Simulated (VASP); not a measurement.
A run of VASP 6.6.1 is set up as follows.

Contents of INCAR:

```
PREC = Accurate
ENCUT = 520
EDIFF = 1E-6
ISMEAR = 1
SIGMA = 0.018
LREAL = False
LASPH = True
NELM = 80
ALGO = Normal
ISIF = 2
LWAVE = False
LCHARG = False
GGA = PE
NBANDS = 35
```

The input KPOINTS:

```
regular mesh
0
Gamma
  4 4 3
```

Contents of POSCAR:

```
NaMnS
1.0
    3.6853938049      0.0000000000      0.0000000000
    0.0000000000      3.6853938049      0.0000000000
    0.0000000000      0.0000000000      8.7537814887
Na S Mn
2 2 2
Direct
    0.0000000000      0.5000000000      0.6817098942
    0.5000000000      0.0000000000      0.3182901058
    0.0000000000      0.5000000000      0.1404056663
    0.5000000000      0.0000000000      0.8595943337
    0.0000000000      0.0000000000      0.0000000000
    0.5000000000      0.5000000000      0.0000000000
```

Potentials or basis: VASP PAW PBE potentials, release 64 (Na_pv, S, Mn_pv).

The run is started by

```sh
$ cat potpaw_PBE.64/Na_pv/POTCAR potpaw_PBE.64/S/POTCAR potpaw_PBE.64/Mn_pv/POTCAR > POTCAR
$ mpirun -np 1 vasp_std > vasp.out
```

Question: What does it give for the pressure?

Answer: 0.1 GPa.

Question: Estimate the largest force.

Answer: 0.016 eV/Å.

Question: Predict the band gap on the k mesh.

Answer: Zero (bands 26 and 27 overlap by 0.62 eV).

Forces in eV/Å, atoms in the order of the input:
```
Na   0.000  0.000 -0.003
Na   0.000  0.000  0.003
S    0.000  0.000  0.016
S    0.000  0.000 -0.016
Mn   0.000  0.000  0.000
Mn   0.000  0.000  0.000
```

Caveat: the k points lie up to 0.43 Å⁻¹ apart, too coarse for converged energies and pressures of a metal; the run has no spin polarisation. With open d or f shells a metallic result of PBE can be an artefact of self-interaction; +U or a hybrid may open a gap.

The PBE single point behind this (6 atoms in its input) needed 57 s (wall time) on one MPI rank of Intel Xeon Platinum 8375C (Ice Lake). The host was shared, so the time is rough.
